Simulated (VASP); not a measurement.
A run of VASP 6.6.1:

INCAR

```
SYSTEM = BaS
ALGO     = Normal         ! electronic algorithm
EDIFF    = 1E-6           ! SCF threshold, eV
ENCUT    = 500            ! plane-wave cutoff, eV
GGA      = PE             ! functional
GGA_COMPAT= .False.      
ISIF     = 2              ! what is computed and relaxed
ISMEAR   = 0              ! smearing method
LASPH    = .True.         ! aspherical terms in the spheres
LCHARG   = .False.        ! write CHGCAR
LREAL    = .False.        ! projectors in reciprocal space
LWAVE    = .False.        ! write WAVECAR
NBANDS   = 15             ! bands
NELM     = 120            ! most SCF steps
PREC     = Accurate       ! precision mode
SIGMA    = 0.01           ! smearing width, eV
```

KPOINTS

```
k-points
0
Gamma
  4 4 4
  0 0 0
```

The input POSCAR:

```
BaS
1.0
    0.0000000000      3.3156345989      3.3156345989
    3.3156345989      0.0000000000      3.3156345989
    3.3156345989      3.3156345989      0.0000000000
Ba S
1 1
Direct
    0.0000000000      0.0000000000      0.0000000000
    0.5000000000      0.5000000000      0.5000000000
```

Potentials or basis: VASP PAW PBE potentials, release 64 (Ba_sv, S).

Run with:

```sh
$ cat potpaw_PBE.64/Ba_sv/POTCAR potpaw_PBE.64/S/POTCAR > POTCAR
$ mpirun -np 1 vasp_std > vasp.out
```

Hardware: 1 thread of Intel(R) Xeon(R) Platinum 8488C (Sapphire Rapids), on a shared host.

How long does it take, and how much memory?

It took 8.2 s on 1 thread of Intel(R) Xeon(R) Platinum 8488C (Sapphire Rapids) (shared host), peak memory 0.2 GiB. Counts: scf iterations 13, k points 8.
